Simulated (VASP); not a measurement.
A run of VASP 6.6.1 is set up as follows.

Contents of INCAR:

```
PREC     = Accurate       # precision mode
ENCUT    = 520            # plane-wave cutoff, eV
EDIFF    = 1E-6           # SCF threshold, eV
ISMEAR   = -1             # smearing method
SIGMA    = 0.05           # smearing width, eV
LREAL    = False          # projectors in reciprocal space
LASPH    = True           # aspherical terms in the spheres
NELM     = 60             # most SCF steps
ALGO     = Normal         # electronic algorithm
ISIF     = 2              # what is computed and relaxed
LWAVE    = False          # write WAVECAR
LCHARG   = False          # write CHGCAR
GGA      = PE             # functional
NBANDS   = 16             # bands
```

The input KPOINTS:

```
Automatic mesh
0
Gamma
  8 8 8
```

The input POSCAR:

```
GaSb
1.0
    0.0000000000      3.0590000000      3.0590000000
    3.0590000000      0.0000000000      3.0590000000
    3.0590000000      3.0590000000      0.0000000000
Sb Ga
1 1
Direct
    0.7494990000      0.7416860000      0.7524200000
   -0.0028690000      0.0099860000      0.0012180000
```

Potentials or basis: VASP PAW PBE potentials, release 64 (Sb, Ga_d).

Launch:

```sh
$ cat potpaw_PBE.64/Sb/POTCAR potpaw_PBE.64/Ga_d/POTCAR > POTCAR
$ mpirun -np 1 vasp_std > vasp.out
```

Q: Predict the pressure.

A: 2.5 GPa.

Q: Predict the band gap on the k mesh.

A: 0.16 eV.

Q: What does it give for the largest force?

A: 0.616 eV/Å.

Forces in eV/Å, atoms in the order of the input:
```
Sb   0.437 -0.148  0.409
Ga  -0.437  0.148 -0.409
```

Caveat: the cell differs from its parent crystal (atoms moved at random); spin-orbit coupling is left out, which moves the levels of the heavy elements. A k mesh can miss the band edges.

Timing: the PBE single point behind this (2 atoms in its input) took 3 min of wall time on one MPI rank of Intel Xeon 8259CL. The host was shared with other jobs, which can slow a run.
